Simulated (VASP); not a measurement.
# Ga2AsP (P3m1) in VASP: a series of runs

Ga2AsP is run at these levels: PBE; tasks: single point, relaxation of cell and atoms.

All numbers are computed with VASP 6.6.1; they aren't measurements. Logs are shortened: lines on timing, memory, paths and dates and some standing lists are left out, and cuts for length are marked.

**1. The cell of the first run**

It takes space group P3m1 (No. 156, trigonal). The conventional cell has a = 3.964 Å, b = 3.964 Å, c = 6.535 Å, α = 90.00°, β = 90.00°, γ = 120.00°. Within 3.2 Å of P (site symmetry 3m) lie 4 Ga at 2.40 to 2.41 Å. As (site symmetry 3m) has 4 Ga at 2.45 to 2.49 Å within 3.2 Å. Within 3.2 Å of Ga (site symmetry 3m) lie 1 P at 2.40 Å and 3 As at 2.45 Å. Within 3.2 Å of Ga (site symmetry 3m) lie 3 P at 2.41 Å and 1 As at 2.49 Å.

**2. Single point, PBE**

INCAR reads:

```
ALGO = Normal
EDIFF = 1E-6
ENCUT = 520
GGA = PE
ISIF = 2
ISMEAR = -1
LASPH = True
LCHARG = False
LREAL = False
LWAVE = False
NBANDS = 26
NELM = 100
PREC = Accurate
SIGMA = 0.02
```

KPOINTS reads:

```
k-points
0
Gamma
  12 12 4
```

POSCAR reads:

```
Ga2AsP
1.0
    3.9639929766      0.0000000000      0.0000000000
   -1.9819964883      3.4329186181      0.0000000000
    0.0000000000      0.0000000000      6.5352708610
P As Ga
1 1 2
Direct
    0.6666666667      0.3333333333     -0.0000659087
    0.3333333333      0.6666666667      0.4988764647
    0.6666666667      0.3333333333      0.6333501121
    0.3333333333      0.6666666667      0.1178393319
```

Potentials or basis: VASP PAW PBE potentials, release 64 (P, As, Ga_d).

Launch:

```console
$ cat potpaw_PBE.64/P/POTCAR potpaw_PBE.64/As/POTCAR potpaw_PBE.64/Ga_d/POTCAR > POTCAR
$ mpirun -np 1 vasp_std > vasp.out
```

OUTCAR:

```text
EDIFF = 1E-6
   ENCUT = 520
   GGA = PE
   ISIF = 2
   ISMEAR = -1
   LASPH = True
   LREAL = False
   NELM = 100
   PREC = Accurate

 ion  position               nearest neighbor table
   1  0.667  0.333  1.000-   3 2.40   4 2.41   4 2.41   4 2.41
   2  0.333  0.667  0.499-   3 2.45   3 2.45   3 2.45   4 2.49
   3  0.667  0.333  0.633-   1 2.40   2 2.45   2 2.45   2 2.45
   4  0.333  0.667  0.118-   1 2.41   1 2.41   1 2.41   2 2.49

  LATTYP: Found a hexagonal cell.
 ALAT       =     3.9639929766
 C/A-ratio  =     1.6486585369

  Lattice vectors:

 A1 = (   3.9639929766,   0.0000000000,   0.0000000000)
 A2 = (  -1.9819964883,   3.4329186181,   0.0000000000)
 A3 = (   0.0000000000,   0.0000000000,   6.5352708610)

Analysis of symmetry for initial positions (statically):
=====================================================================
 Subroutine PRICEL returns:
 Original cell was already a primitive cell.

 Routine SETGRP: Setting up the symmetry group for a
 hexagonal supercell.

 Subroutine GETGRP returns: Found  6 space group operations
 (whereof  6 operations were pure point group operations)
 out of a pool of 24 trial point group operations.

The static configuration has the point symmetry C_3v.

Analysis of symmetry for dynamics (positions and initial velocities):
=====================================================================
 Subroutine PRICEL returns:
 Original cell was already a primitive cell.

 Routine SETGRP: Setting up the symmetry group for a
 hexagonal supercell.

 Subroutine GETGRP returns: Found  6 space group operations
 (whereof  6 operations were pure point group operations)
 out of a pool of 24 trial point group operations.

The dynamic configuration has the point symmetry C_3v.

 Subroutine INISYM returns: Found  6 space group operations
 (whereof  6 operations are pure point group operations),
 and found     1 'primitive' translations

----------------------------------------------------------------------------------------

                                     Primitive cell

  volume of cell :      88.9324

  direct lattice vectors                    reciprocal lattice vectors
     3.963992977  0.000000000  0.000000000     0.252270881  0.145648661  0.000000000
    -1.981996488  3.432918618  0.000000000     0.000000000  0.291297322  0.000000000
     0.000000000  0.000000000  6.535270861     0.000000000  0.000000000  0.153015846

  length of vectors
     3.963992977  3.963992977  6.535270861     0.291297322  0.291297322  0.153015846

  position of ions in fractional coordinates (direct lattice)
     0.666666667  0.333333333  0.999934091
     0.333333333  0.666666667  0.498876465
     0.666666667  0.333333333  0.633350112
     0.333333333  0.666666667  0.117839332

  ion indices of the primitive-cell ions
   primitive index   ion index
                 1           1
                 2           2
                 3           3
                 4           4

----------------------------------------------------------------------------------------

 KPOINTS: k-points

Automatic generation of k-mesh.
 Grid dimensions read from file:
 generate k-points for:   12   12    4

 Generating k-lattice:

  Cartesian coordinates                     Fractional coordinates (reciprocal lattice)
     0.021022573  0.012137388  0.000000000     0.083333333  0.000000000  0.000000000
     0.000000000  0.024274777  0.000000000     0.000000000  0.083333333  0.000000000
     0.000000000  0.000000000  0.038253962     0.000000000  0.000000000  0.250000000

  Length of vectors
     0.024274777  0.024274777  0.038253962

  Shift w.r.t. Gamma in fractional coordinates (k-lattice)
     0.000000000  0.000000000  0.000000000

 Subroutine IBZKPT returns following result:
 ===========================================

 Found     69 irreducible k-points:

 Following reciprocal coordinates:
            Coordinates               Weight
  0.000000  0.000000  0.000000      1.000000
  0.083333 -0.000000  0.000000      6.000000
  0.166667 -0.000000  0.000000      6.000000
  0.250000  0.000000  0.000000      6.000000
  0.333333  0.000000  0.000000      6.000000
  0.416667  0.000000  0.000000      6.000000
[... 16 lines left out ...]
  0.166667 -0.000000  0.250000      6.000000
  0.000000  0.166667  0.250000      6.000000
 [... further k-points ...]
   k-points           NKPTS =     69   k-points in BZ     NKDIM =     69   number of bands    NBANDS=     26
   number of dos      NEDOS =    301   number of ions     NIONS =      4
   total plane-waves  NPLWV =  45000
   dimension x,y,z NGX =    30 NGY =   30 NGZ =   50
   dimension x,y,z NGXF=    60 NGYF=   60 NGZF=  100
   ions per type =               1   1   2
   NGX,Y,Z   is equivalent  to a cutoff of  12.58, 12.58, 12.72 a.u.
   NGXF,Y,Z  is equivalent  to a cutoff of  25.16, 25.16, 25.44 a.u.
 SYSTEM =  unknown system
   PREC   = accura    normal or accurate (medium, high low for compatibility)
   ISTART =      0    job   : 0-new  1-cont  2-samecut
   ICHARG =      2    charge: 1-file 2-atom 10-const
   ISPIN  =      1    spin polarized calculation?
   LNONCOLLINEAR =      F non collinear calculations
   LSORBIT =      F    spin-orbit coupling
   LASPH  =      T    aspherical Exc in radial PAW
   ENCUT  =  520.0 eV  38.22 Ry    6.18 a.u.   7.37  7.37 12.15*2*pi/ulx,y,z
   NELM   =    100;   NELMIN=  2; NELMDL= -5     # of ELM steps
   EDIFF  = 0.1E-05   stopping-criterion for ELM
   LREAL  =      F    real-space projection
   EDIFFG = 0.1E-04   stopping-criterion for IOM
   NSW    =      0    number of steps for IOM
   IBRION =     -1    ionic relax: 0-MD 1-quasi-New 2-CG
   NFREE  =      0    steps in history (QN), initial steepest desc. (CG)
   ISIF   =      2    stress and relaxation
   ISYM   =      2    0-nonsym 1-usesym 2-fastsym
   POTIM  = 0.5000    time-step for ionic-motion
   TEBEG  =    0.0;   TEEND  =   0.0 temperature during run
   PSTRESS=    0.0 pullay stress
   NELECT =      36.0000    total number of electrons
   NUPDOWN=      -1.0000    fix difference up-down
   EMIN   =  10.00;   EMAX   =-10.00  energy-range for DOS
   EFERMI =   0.00;   METHOD = LEGACY
   ISMEAR =    -1;   SIGMA  =   0.02  broadening in eV -4-tet -1-fermi 0-gaus
   EFERMI_NEDOS =   21; number of points for ismear=-14 and -15
   IALGO  =     38    algorithm
   IMIX   =      4    mixing-type and parameters
     AMIX     =   0.40;   BMIX     =  1.00
     AMIX_MAG =   1.60;   BMIX_MAG =  1.00
  volume/ion in A,a.u.               =      22.23       150.04
  Fermi-wavevector in a.u.,A,eV,Ry     =   1.211032  2.288519 19.954289  1.466599
  Thomas-Fermi vector in A             =   2.346560
   LORBIT       =      0    0 simple, 1 ext, 2 COOP (PROOUT), +10 PAW based schemes
   GGA     = PE    functional components
   LHFCALC =     F    Hartree Fock is set to
   AEXX    =    0.0000 exact exchange contribution
   IVDW    =     0    specifies the selected vdW correction
   LEPSILON=     F    determine dielectric tensor
   LRPA    =     F    only Hartree local field effects (RPA)
 non-spin polarized calculation
  energy-cutoff  :      520.00
  volume of cell :       88.93
 maximum number of plane-waves:      2436
 NGX is ok and might be reduce to    30
   NGX = 15   NGY = 15   NGZ = 25

 number of electron      36.0000008 magnetization

 Free energy of the ion-electron system (eV)
  ---------------------------------------------------
  ext. energy  EPLUGINS =         0.00000000
  ---------------------------------------------------
  free energy    TOTEN  =       -17.31745901 eV

  energy without entropy =      -17.31745901  energy(sigma->0) =      -17.31745901

 E-fermi :   4.4534     XC(G=0):  -9.5324

 val. band max:        4.0919375691   @ k =   0.0000   0.0000   0.0000
 cond. band min:       4.7997927169   @ k =   0.0000   0.0000   0.0000
 fundamental gap:      0.7078551478
 Fermi energy:         4.4534095501

 k-point     1 :       0.0000    0.0000    0.0000
  band No.  band energies     occupation
      1     -10.8449      2.00000
      2     -10.7919      2.00000
      3     -10.7919      2.00000
      4     -10.7273      2.00000
      5     -10.7273      2.00000
      6     -10.6675      2.00000
[... 18 lines left out ...]
     25       9.4287      0.00000
     26      11.7372      0.00000

 k-point     2 :       0.0833   -0.0000    0.0000
  band No.  band energies     occupation
      1     -10.8452      2.00000
      2     -10.7942      2.00000
      3     -10.7900      2.00000
      4     -10.7283      2.00000
      5     -10.7270      2.00000
      6     -10.6671      2.00000
[... 18 lines left out ...]
     25       9.6908      0.00000
     26      11.3269      0.00000

 k-point     3 :       0.1667   -0.0000    0.0000
  band No.  band energies     occupation
      1     -10.8471      2.00000
      2     -10.7993      2.00000
      3     -10.7852      2.00000
      4     -10.7307      2.00000
      5     -10.7260      2.00000
      6     -10.6690      2.00000
[... 18 lines left out ...]
     25      10.3688      0.00000
     26      10.5480      0.00000

 k-point     4 :       0.2500    0.0000    0.0000
  band No.  band energies     occupation
      1     -10.8521      2.00000
      2     -10.8043      2.00000
      3     -10.7792      2.00000
      4     -10.7338      2.00000
      5     -10.7239      2.00000
      6     -10.6759      2.00000
[... 18 lines left out ...]
     25      11.0230      0.00000
     26      11.2548      0.00000
[... 496 lines left out ...]
      1     -10.8423      2.00000
      2     -10.7940      2.00000
      3     -10.7900      2.00000
      4     -10.7288      2.00000
      5     -10.7271      2.00000
      6     -10.6709      2.00000
[... 18 lines left out ...]
     25       9.3580      0.00000
     26      11.7504      0.00000

 k-point    23 :       0.1667   -0.0000    0.2500
  band No.  band energies     occupation
      1     -10.8447      2.00000
      2     -10.7990      2.00000
      3     -10.7850      2.00000
      4     -10.7312      2.00000
      5     -10.7262      2.00000
      6     -10.6726      2.00000
[... 18 lines left out ...]
     25       9.9563      0.00000
     26      11.0798      0.00000

 k-point    24 :       0.0000    0.1667    0.2500
  band No.  band energies     occupation
      1     -10.8446      2.00000
      2     -10.7990      2.00000
      3     -10.7852      2.00000
      4     -10.7316      2.00000
      5     -10.7258      2.00000
      6     -10.6718      2.00000
[... 18 lines left out ...]
     25      10.0551      0.00000
     26      11.2034      0.00000

 [... further k-points ...]

------------------------ aborting loop because EDIFF is reached ----------------------------------------

  FORCE on cell =-STRESS in cart. coord.  units (eV):
  Direction    XX          YY          ZZ          XY          YZ          ZX
  --------------------------------------------------------------------------------------
  -------------------------------------------------------------------------------------
  Total        0.0563379      0.0563379      0.0652501      0.0000000     -0.0000000      0.0000000
  in kB        1.0149646      1.0149646      1.1755248      0.0000000     -0.0000000      0.0000000
  external PRESSURE =       1.0684847 kB  Pullay stress =       0.0000000 kB

 VOLUME and BASIS-vectors are now :
 -----------------------------------------------------------------------------
  energy-cutoff  :      520.00
  volume of cell :       88.93
      direct lattice vectors                 reciprocal lattice vectors
     3.963992977  0.000000000  0.000000000     0.252270881  0.145648661  0.000000000
    -1.981996488  3.432918618  0.000000000     0.000000000  0.291297322  0.000000000
     0.000000000  0.000000000  6.535270861     0.000000000  0.000000000  0.153015846

 POSITION                                       TOTAL-FORCE (eV/Angst)
 -----------------------------------------------------------------------------------
      1.98200      1.14431      6.53484         0.000000      0.000000     -0.000833
     -0.00000      2.28861      3.26029        -0.000000     -0.000000      0.000377
      1.98200      1.14431      4.13911         0.000000     -0.000000      0.013946
     -0.00000      2.28861      0.77011        -0.000000      0.000000     -0.013490
 -----------------------------------------------------------------------------------
    total drift:                               -0.000000     -0.000000      0.000703

  FREE ENERGIE OF THE ION-ELECTRON SYSTEM (eV)
  ---------------------------------------------------
  free  energy   TOTEN  =       -17.3174590121 eV

  energy  without entropy=      -17.3174590120  energy(sigma->0) =      -17.31745901
```

Run time: 2.9 min. Hardware: 1 thread of AMD EPYC 7R43 (Zen 3), shared host; peak memory 0.26 GiB.

Results:

| Item | Value |
| --- | --- |
| Free energy | -17.3175 eV |
| Pressure | 0.1 GPa |
| Largest force | 0.014 eV/Å |
| Band gap on the k mesh | 0.71 eV, direct |

Forces in eV/Å, atoms in the order of the input:
```
P    0.000  0.000 -0.001
As   0.000  0.000  0.000
Ga   0.000  0.000  0.014
Ga   0.000  0.000 -0.013
```

A k mesh can miss the band edges. PBE gaps usually lie below the measured ones, often by a third to a half.

**3. Relaxation of cell and atoms, PBE**

This run uses another cell than the first one, of 19.13 Å³/atom, 0.861 times its volume.

INCAR reads:

```
  ALGO = Normal
  EDIFF = 1E-6
  EDIFFG = -0.005
  ENCUT = 600
  GGA = PE
  IBRION = 2
  ISIF = 3
  ISMEAR = -1
  LASPH = True
  LCHARG = False
  LREAL = False
  LWAVE = False
  NELM = 100
  NSW = 80
  PREC = Accurate
  SIGMA = 0.02
```

KPOINTS is that of step 2.

POSCAR reads:

```
Ga2AsP
1.0
    3.7824204111      0.0000000000      0.0000000000
   -1.8912102056      3.2756721638      0.0000000000
    0.0000000000      0.0000000000      6.1766925314
P As Ga
1 1 2
Direct
    0.6666666667      0.3333333333      0.0000000000
    0.3333333333      0.6666666667      0.5000000000
    0.6666666667      0.3333333333      0.6250000000
    0.3333333333      0.6666666667      0.1250000000
```

Potentials or basis: VASP PAW PBE potentials, release 64 (P, As, Ga_d).

Launch:

```console
$ cat potpaw_PBE.64/P/POTCAR potpaw_PBE.64/As/POTCAR potpaw_PBE.64/Ga_d/POTCAR > POTCAR
$ mpirun -np 1 vasp_std > vasp.out
```

Run time: 13 min. Hardware: 1 thread of AMD EPYC 7R43 (Zen 3), shared host; peak memory 0.28 GiB.

The run converged. Its results:

| Item | Value |
| --- | --- |
| Free energy | -17.3157 eV |
| Relaxed volume | 22.27 Å³/atom |
| Relaxed cell | a = 3.966 Å, b = 3.966 Å, c = 6.539 Å, α = 90.00°, β = 90.00°, γ = 120.00° |
| Space group after relaxing (to 0.05 Å) | P3m1 (No. 156) |
| Energy gained by relaxing | 135.8 meV/atom |
| Ionic steps | 14 |
| Pressure after relaxing | 0.0 GPa |
| Largest force after relaxing | 0.003 eV/Å |
| Band gap on the k mesh | 0.69 eV, direct |

Forces on the atoms (eV/Å):
```
P    0.000  0.000 -0.002
As   0.000  0.000  0.001
Ga   0.000  0.000  0.003
Ga   0.000  0.000 -0.003
```

The path:
```tsv
step	energy change (eV)	largest force (eV/Å)	pressure (GPa)	volume (Å³)
1	0.0000	0.8754	14.78	76.53
2	-0.3916	0.0936	-5.09	97.78
3	-0.5364	0.3158	-0.23	89.36
4	-0.5362	0.3243	0.09	89.09
5	-0.5413	0.1524	0.13	88.92
6	-0.5428	0.0465	0.21	88.79
7	-0.5429	0.0490	0.27	88.78
8	-0.5431	0.0200	-0.18	89.28
9	-0.5433	0.0145	0.01	89.08
10	-0.5433	0.0132	-0.06	89.11
11	-0.5433	0.0132	-0.03	89.10
12	-0.5433	0.0134	0.01	89.09
13	-0.5433	0.0060	0.00	89.08
14	-0.5433	0.0034	0.01	89.07
```

Final structure:
```
CELL_PARAMETERS angstrom
3.96599 0.00000 0.00000
-1.98300 3.43465 0.00000
0.00000 0.00000 6.53856
ATOMIC_POSITIONS crystal
P 0.66667 0.33333 0.99995
As 0.33333 0.66667 0.49887
Ga 0.66667 0.33333 0.63348
Ga 0.33333 0.66667 0.11769
```

Levels at points of the mesh, in eV from the valence-band top:
```tsv
k point	band 14	band 15	band 16	band 17	band 18	band 19	band 20	band 21	band 22
(0.00, 0.00, 0.00)	-1.36	-1.36	-0.28	0.00	0.00	0.69	0.90	3.45	3.45
(0.50, 0.00, 0.00)	-5.72	-4.07	-2.74	-2.41	-1.20	1.34	2.40	3.71	4.49
(0.00, 0.00, 0.50)	-4.01	-1.09	-1.09	-0.43	-0.43	1.32	1.83	4.02	4.02
(0.50, 0.00, 0.50)	-6.54	-2.34	-2.33	-2.06	-1.84	1.24	1.47	2.75	3.12
```

Caveat: the volume moved by over 15 % at a fixed basis, so the end points are rough. A k mesh can miss the band edges.
